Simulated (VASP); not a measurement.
# Ta2Te (Fm-3m) in VASP: single point with r2SCAN

Aim: the single point of Ta2Te with r2SCAN.

Everything below comes from runs of VASP 6.6.1. Logs are shortened: lines on timing, memory, paths and dates and some standing lists are left out, and cuts for length are marked.

## 1. The cell of the first run

It takes space group Fm-3m (No. 225, cubic). Conventional cell: a = 7.096 Å, b = 7.096 Å, c = 7.096 Å, α = 90.00°, β = 90.00°, γ = 90.00°. Within 4.0 Å of Te (site symmetry m-3m) lie 8 Ta at 3.07 Å. Ta (site symmetry -43m) has 4 Te at 3.07 Å and 6 Ta at 3.55 Å within 4.0 Å.

## 2. Single point, r2SCAN

POSCAR

```
Ta2Te
1.0
    0.0000000000      3.5482140000      3.5482140000
    3.5482140000      0.0000000000      3.5482140000
    3.5482140000      3.5482140000      0.0000000000
Te Ta
1 2
Direct
    0.0000000000      0.0000000000      0.0000000000
    0.2500000000      0.2500000000      0.2500000000
    0.7500000000      0.7500000000      0.7500000000
```

INCAR.step1

```
SYSTEM = Ta2Te
PREC = Accurate ; ENCUT = 550
ISMEAR = -1 ; SIGMA = 0.1
LREAL = .False. ; LASPH = .True.
NELM = 120 ; NBANDS = 21
GGA = PE ; ALGO = Normal
EDIFF = 1E-5 ; LWAVE = .True.
LCHARG = .False. ; GGA_COMPAT = .False.
```

INCAR.step2

```
SYSTEM = Ta2Te
PREC = Accurate ; ENCUT = 550
EDIFF = 1E-6 ; ISMEAR = -1
SIGMA = 0.1 ; LREAL = .False.
LASPH = .True. ; NELM = 120
ALGO = Normal ; ISIF = 2
LWAVE = .False. ; LCHARG = .False.
METAGGA = R2SCAN ; LMIXTAU = .True.
NBANDS = 21 ; ISTART = 1
GGA_COMPAT = .False.
```

KPOINTS

```
Automatic mesh
0
Gamma
  8 8 8
  0 0 0
```

Potentials or basis: VASP PAW PBE potentials, release 64 (Te, Ta_pv).

Launch:

```sh
$ cat potpaw_PBE.64/Te/POTCAR potpaw_PBE.64/Ta_pv/POTCAR > POTCAR
$ cp INCAR.step1 INCAR
$ mpirun -np 1 vasp_std > vasp.out
$ cp INCAR.step2 INCAR
$ mpirun -np 1 vasp_std > vasp.out
```

OUTCAR:

```text
SYSTEM = Ta2Te
   PREC = Accurate
   ENCUT = 550
   EDIFF = 1E-6
   ISMEAR = -1
   LREAL = .False.
   LASPH = .True.
   NELM = 120
   ISIF = 2
   METAGGA = R2SCAN
   ISTART = 1

 ion  position               nearest neighbor table
   1  0.000  0.000  0.000-   3 3.07   3 3.07   3 3.07   2 3.07   3 3.07   2 3.07   2 3.07   2 3.07

   2  0.250  0.250  0.250-   1 3.07   1 3.07   1 3.07   1 3.07   3 3.55   3 3.55   3 3.55   3 3.55
                             3 3.55   3 3.55
   3  0.750  0.750  0.750-   1 3.07   1 3.07   1 3.07   1 3.07   2 3.55   2 3.55   2 3.55   2 3.55
                             2 3.55   2 3.55

  LATTYP: Found a face centered cubic cell.
 ALAT       =     7.0964280000

  Lattice vectors:

 A1 = (   0.0000000000,   3.5482140000,   3.5482140000)
 A2 = (   3.5482140000,   0.0000000000,   3.5482140000)
 A3 = (   3.5482140000,   3.5482140000,   0.0000000000)

Analysis of symmetry for initial positions (statically):
=====================================================================
 Subroutine PRICEL returns:
 Original cell was already a primitive cell.

 Routine SETGRP: Setting up the symmetry group for a
 face centered cubic supercell.

 Subroutine GETGRP returns: Found 48 space group operations
 (whereof 48 operations were pure point group operations)
 out of a pool of 48 trial point group operations.

The static configuration has the point symmetry O_h .

Analysis of symmetry for dynamics (positions and initial velocities):
=====================================================================
 Subroutine PRICEL returns:
 Original cell was already a primitive cell.

 Routine SETGRP: Setting up the symmetry group for a
 face centered cubic supercell.

 Subroutine GETGRP returns: Found 48 space group operations
 (whereof 48 operations were pure point group operations)
 out of a pool of 48 trial point group operations.

The dynamic configuration has the point symmetry O_h .

 Subroutine INISYM returns: Found 48 space group operations
 (whereof 48 operations are pure point group operations),
 and found     1 'primitive' translations

----------------------------------------------------------------------------------------

                                     Primitive cell

  volume of cell :      89.3428
[... 85 lines left out ...]
   ISPIN  =      1    spin polarized calculation?
   LNONCOLLINEAR =      F non collinear calculations
   LSORBIT =      F    spin-orbit coupling
   LASPH  =      T    aspherical Exc in radial PAW
   ENCUT  =  550.0 eV  40.42 Ry    6.36 a.u.   9.60  9.60  9.60*2*pi/ulx,y,z
   NELM   =    120;   NELMIN=  2; NELMDL=  0     # of ELM steps
   EDIFF  = 0.1E-05   stopping-criterion for ELM
   LREAL  =      F    real-space projection
   EDIFFG = 0.1E-04   stopping-criterion for IOM
   NSW    =      0    number of steps for IOM
   IBRION =     -1    ionic relax: 0-MD 1-quasi-New 2-CG
   NFREE  =      0    steps in history (QN), initial steepest desc. (CG)
   ISIF   =      2    stress and relaxation
   ISYM   =      2    0-nonsym 1-usesym 2-fastsym
   POTIM  = 0.5000    time-step for ionic-motion
   TEBEG  =    0.0;   TEEND  =   0.0 temperature during run
   PSTRESS=    0.0 pullay stress
   NELECT =      28.0000    total number of electrons
   NUPDOWN=      -1.0000    fix difference up-down
   EMIN   =  10.00;   EMAX   =-10.00  energy-range for DOS
   EFERMI =   0.00;   METHOD = LEGACY
   ISMEAR =    -1;   SIGMA  =   0.10  broadening in eV -4-tet -1-fermi 0-gaus
   EFERMI_NEDOS =   21; number of points for ismear=-14 and -15
   IALGO  =     38    algorithm
   IMIX   =      4    mixing-type and parameters
     AMIX     =   0.40;   BMIX     =  1.00
     AMIX_MAG =   1.60;   BMIX_MAG =  1.00
  volume/ion in A,a.u.               =      29.78       200.97
  Fermi-wavevector in a.u.,A,eV,Ry     =   1.112007  2.101389 16.824429  1.236561
  Thomas-Fermi vector in A             =   2.248577
   LORBIT       =      0    0 simple, 1 ext, 2 COOP (PROOUT), +10 PAW based schemes
   METAGGA = R2SCAN    functional components
   LHFCALC =     F    Hartree Fock is set to
   AEXX    =    0.0000 exact exchange contribution
   IVDW    =     0    specifies the selected vdW correction
   LEPSILON=     F    determine dielectric tensor
   LRPA    =     F    only Hartree local field effects (RPA)
 non-spin polarized calculation
  energy-cutoff  :      550.00
  volume of cell :       89.34
 maximum number of plane-waves:      2685
 NGX is ok and might be reduce to    40

 number of electron      27.9999999 magnetization

 Free energy of the ion-electron system (eV)
  ---------------------------------------------------
  ext. energy  EPLUGINS =         0.00000000
  ---------------------------------------------------
  free energy    TOTEN  =      -117.69206803 eV

  energy without entropy =     -117.53440343  energy(sigma->0) =     -117.61323573

 E-fermi :   4.6006     XC(G=0): -10.5826

 val. band max:        4.5725908809   @ k =   0.3750   0.0000   0.0000
 cond. band min:       4.6022718313   @ k =  -0.2500   0.3750   0.1250
 fundamental gap:      0.0296809504
 Fermi energy:         4.6005697899

 k-point     1 :       0.0000    0.0000    0.0000
  band No.  band energies     occupation
      1     -32.2393      2.00000
      2     -32.2393      2.00000
      3     -32.2393      2.00000
      4     -32.1649      2.00000
      5     -32.1649      2.00000
      6     -32.1649      2.00000
[... 565 lines left out ...]
     20       7.2210      0.00000
     21       7.4522      0.00000

 [... further k-points ...]

------------------------ aborting loop because EDIFF is reached ----------------------------------------

  FORCE on cell =-STRESS in cart. coord.  units (eV):
  Direction    XX          YY          ZZ          XY          YZ          ZX
  --------------------------------------------------------------------------------------
  -------------------------------------------------------------------------------------
  Total      -11.9164495    -11.9164495    -11.9164495      0.0000000     -0.0000000      0.0000000
  in kB     -213.6968142   -213.6968142   -213.6968142      0.0000000     -0.0000000      0.0000000
  external PRESSURE =    -213.6968142 kB  Pullay stress =       0.0000000 kB

 VOLUME and BASIS-vectors are now :
 -----------------------------------------------------------------------------
  energy-cutoff  :      550.00
  volume of cell :       89.34
      direct lattice vectors                 reciprocal lattice vectors
     0.000000000  3.548214000  3.548214000    -0.140915965  0.140915965  0.140915965
     3.548214000  0.000000000  3.548214000     0.140915965 -0.140915965  0.140915965
     3.548214000  3.548214000  0.000000000     0.140915965  0.140915965 -0.140915965

 POSITION                                       TOTAL-FORCE (eV/Angst)
 -----------------------------------------------------------------------------------
      0.00000      0.00000      0.00000         0.000000      0.000000      0.000000
      1.77411      1.77411      1.77411         0.000000     -0.000000      0.000000
      5.32232      5.32232      5.32232        -0.000000      0.000000     -0.000000
 -----------------------------------------------------------------------------------
    total drift:                                0.000000     -0.000000      0.000000

  FREE ENERGIE OF THE ION-ELECTRON SYSTEM (eV)
  ---------------------------------------------------
  free  energy   TOTEN  =      -117.6920680284 eV

  energy  without entropy=     -117.5344034330  energy(sigma->0) =     -117.61323573
```

OUTCAR.step1:

```text
SYSTEM = Ta2Te
   PREC = Accurate
   ENCUT = 550
   ISMEAR = -1
   LREAL = .False.
   LASPH = .True.
[... 803 lines left out ...]
      0.00000      0.00000      0.00000        -0.000000     -0.000000     -0.000000
      1.77411      1.77411      1.77411         0.000000      0.000000     -0.000000
      5.32232      5.32232      5.32232        -0.000000      0.000000      0.000000
 -----------------------------------------------------------------------------------
    total drift:                                0.000000     -0.000000      0.000000

  FREE ENERGIE OF THE ION-ELECTRON SYSTEM (eV)
  ---------------------------------------------------
  free  energy   TOTEN  =       -22.2159921139 eV

  energy  without entropy=      -22.0449284895  energy(sigma->0) =      -22.13046030
```

OSZICAR.step1:

```text
N       E                     dE             d eps       ncg     rms          rms(c)
DAV:   1     0.195886447218E+03    0.19589E+03   -0.14762E+04  1250   0.124E+03
DAV:   2    -0.157812149069E+02   -0.21167E+03   -0.20707E+03  1385   0.321E+02
DAV:   3    -0.234007812031E+02   -0.76196E+01   -0.72686E+01  1622   0.513E+01
DAV:   4    -0.235876055293E+02   -0.18682E+00   -0.18385E+00  1522   0.745E+00
DAV:   5    -0.235926248557E+02   -0.50193E-02   -0.50129E-02  1653   0.114E+00    0.121E+01
DAV:   6    -0.223120757208E+02    0.12805E+01   -0.43324E+00  1576   0.107E+01    0.460E+00
DAV:   7    -0.222263571871E+02    0.85719E-01   -0.34431E-01  1648   0.318E+00    0.152E+00
DAV:   8    -0.222157735423E+02    0.10584E-01   -0.45342E-02  1439   0.882E-01    0.522E-01
DAV:   9    -0.222159276726E+02   -0.15413E-03   -0.32103E-03  1684   0.272E-01    0.450E-01
DAV:  10    -0.222160419593E+02   -0.11429E-03   -0.10636E-03  1426   0.217E-01    0.338E-02
DAV:  11    -0.222159925012E+02    0.49458E-04   -0.27338E-04  1507   0.827E-02    0.353E-02
DAV:  12    -0.222159921139E+02    0.38730E-06   -0.13006E-05  1170   0.200E-02
   1 F= -.22215992E+02 E0= -.22130460E+02  d E =-.171064E+00
```

Run time: 4.9 min. Hardware: 1 thread of Intel Xeon 8481C, shared host; peak memory 0.29 GiB.

What came out:

```yaml
Free_energy: -117.6921 eV
Pressure: -21.4 GPa
Band_gap_on_the_k_mesh: zero (bands 14 and 15 overlap by 1.85 eV)
```

Caveat: the cell stands under tension; the PAW data sets were made with another functional, which shifts forces and pressure a little; spin-orbit coupling is left out, which moves the levels of the heavy elements.

The gap in the log of VASP goes by the Fermi energy; the results here count the filled bands.